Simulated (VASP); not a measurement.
A run of VASP 6.6.1 is set up as follows.

Contents of INCAR:

```
SYSTEM = MoSe2
PREC     = Accurate       ! precision mode
ENCUT    = 400            ! plane-wave cutoff, eV
EDIFF    = 1E-6           ! SCF threshold, eV
ISMEAR   = 0              ! smearing method
SIGMA    = 0.02           ! smearing width, eV
LREAL    = .False.        ! projectors in reciprocal space
LASPH    = .True.         ! aspherical terms in the spheres
NELM     = 120            ! most SCF steps
ALGO     = Normal         ! electronic algorithm
ISIF     = 2              ! what is computed and relaxed
LWAVE    = .False.        ! write WAVECAR
LCHARG   = .False.        ! write CHGCAR
LDIPOL   = .True.       
IDIPOL   = 3            
DIPOL    = 0.5 0.5 0.500
GGA      = PE             ! functional
IVDW     = 12             ! dispersion correction
NBANDS   = 20             ! bands
GGA_COMPAT= .False.      
NELMDL   = -8
```

Contents of KPOINTS:

```
Automatic mesh
0
Gamma
  9 9 1
  0 0 0
```

The input POSCAR:

```
MoSe2
1.0
    3.2820000000      0.0000000000      0.0000000000
   -1.6410000000      2.8422953752      0.0000000000
    0.0000000000      0.0000000000     32.6832869434
Se Mo
2 1
Direct
    0.3333333333      0.6666666667      0.4514010548
    0.3333333333      0.6666666667      0.5485761035
    0.0000000000      0.0000000000      0.4999876968
```

Potentials or basis: VASP PAW PBE potentials, release 64 (Se, Mo_sv).

Run with:

```console
$ cat potpaw_PBE.64/Se/POTCAR potpaw_PBE.64/Mo_sv/POTCAR > POTCAR
$ mpirun -np 1 vasp_std > vasp.out
```

What does it give for the band gap on the k mesh?

1.43 eV.

Predict the largest force.

1.661 eV/Å.

Predict the dispersion energy per atom.

-0.354 eV.

Forces in eV/Å, atoms in the order of the input:
```
Se   0.000  0.000 -1.661
Se   0.000  0.000  1.661
Mo   0.000  0.000  0.000
```

The PBE+D3(BJ) single point behind this (3 atoms in its input) took 58 s of wall time on one MPI rank of AMD EPYC 9R45 (Zen 5). The host was shared with other jobs.
